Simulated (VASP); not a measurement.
Wanted: the native input for a VASP 6.6.1 run.

```
Task                   : single point
Functional             : PBE
Potentials or basis    : VASP PAW PBE potentials, release 64 (Sn_d, Bi_d, Te)
Cutoff                 : 500 eV
k mesh                 : 4 × 4 × 2
Occupations            : gaussian, width 0.2 eV
Spin                   : no spin polarisation
Dipole correction      : no
Further INCAR settings : ALGO = Normal; EDIFF = 1e-06; NBANDS = 49
```

The structure of SnBi4Te lies in POSCAR:

```
SnBi4Te
1.0
    4.0148400189      0.0000000000      0.0000000000
    0.0000000000      4.0148400189      0.0000000000
    0.0000000000      0.0000000000     11.6532866916
Sn Bi Te
1 4 1
Direct
    0.0000000000      0.0000000000      0.4405208875
    0.5000000000      0.5000000000      0.2446160868
    0.0000000000      0.0000000000      0.7420992647
    0.5000000000      0.5000000000      0.9185903048
    0.0000000000      0.0000000000      0.0861274711
    0.5000000000      0.5000000000      0.5680449550
```

The cell was generated, and may not be a known phase.

One way to write it, as run:

INCAR

```
PREC = Accurate
ENCUT = 500
EDIFF = 1E-6
ISMEAR = 0
SIGMA = 0.2
LREAL = F
LASPH = T
NELM = 120
ALGO = Normal
ISIF = 2
LWAVE = F
LCHARG = F
GGA = PE
NBANDS = 49
GGA_COMPAT = F
```

KPOINTS

```
regular mesh
0
Gamma
  4 4 2
```

Potentials or basis: VASP PAW PBE potentials, release 64 (Sn_d, Bi_d, Te).

The run is started by

```console
$ cat potpaw_PBE.64/Sn_d/POTCAR potpaw_PBE.64/Bi_d/POTCAR potpaw_PBE.64/Te/POTCAR > POTCAR
$ mpirun -np 1 vasp_std > vasp.out
```

It gave:

| Property | Result |
| --- | --- |
| Pressure | -0.4 GPa |
| Largest force | 0.044 eV/Å |
| Band gap on the k mesh | zero (bands 40 and 41 overlap by 2.55 eV) |

Caveat: the k points lie up to 0.39 Å⁻¹ apart, too coarse for converged energies and pressures of a metal; spin-orbit coupling is left out, which moves the levels of the heavy elements.

Run time: 3.3 min on 1 thread of Intel Xeon 8481C, on a shared host, peak memory 0.32 GiB.
